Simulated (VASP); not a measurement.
Input of a VASP 6.6.1 run:

File INCAR:

```
  PREC = Accurate
  ENCUT = 500
  EDIFF = 1E-7
  ISMEAR = 0
  SIGMA = 0.1
  LREAL = False
  LASPH = True
  NELM = 120
  ALGO = Normal
  ISIF = 3
  LWAVE = False
  LCHARG = False
  GGA = PE
  IBRION = 2
  NSW = 90
  EDIFFG = -0.04
  GGA_COMPAT = False
  NELMIN = 4
```

The input KPOINTS:

```
Automatic mesh
0
Gamma
  6 6 2
```

The input POSCAR:

```
As
1.0
    3.5543592800      0.0000000000      0.0000000000
   -1.7771796400      3.0781654300      0.0000000000
    0.0000000000      0.0000000000      7.7556014400
As
4
Direct
    0.3333333300      0.6666666700      0.0000000000
    0.6666666700      0.3333333300      0.0000000000
    0.0000000000      0.0000000000      0.5000000000
    0.0000000000      0.0000000000      0.0000000000
```

Potentials or basis: VASP PAW PBE potentials, release 64 (As).

Launch:

```bash
$ cat potpaw_PBE.64/As/POTCAR > POTCAR
$ mpirun -np 1 vasp_std > vasp.out
```

(1) Estimate the space group after relaxing (to 0.1 Å).

(2) Estimate the relaxed volume.

(3) Estimate the band gap on the k mesh.

(4) What does it give for the relaxed cell?

Answers

(1) P6/mmm (No. 191).

(2) 25.36 Å³/atom.

(3) zero (bands 10 and 11 overlap by 2.13 eV).

(4) a = 5.001 Å, b = 5.001 Å, c = 4.683 Å, α = 90.00°, β = 90.00°, γ = 120.00°.

Caveat: the k points lie up to 0.67 Å⁻¹ apart in the final cell, too coarse for converged energies and pressures of a metal; the volume moved by over 15 % at a fixed basis, so the end points are rough.

Cost: the PBE cell relaxation behind this (4 atoms in its input) took 12 min of wall time on one MPI rank of Intel Xeon (Emerald Rapids). The host was shared, so the time is rough.
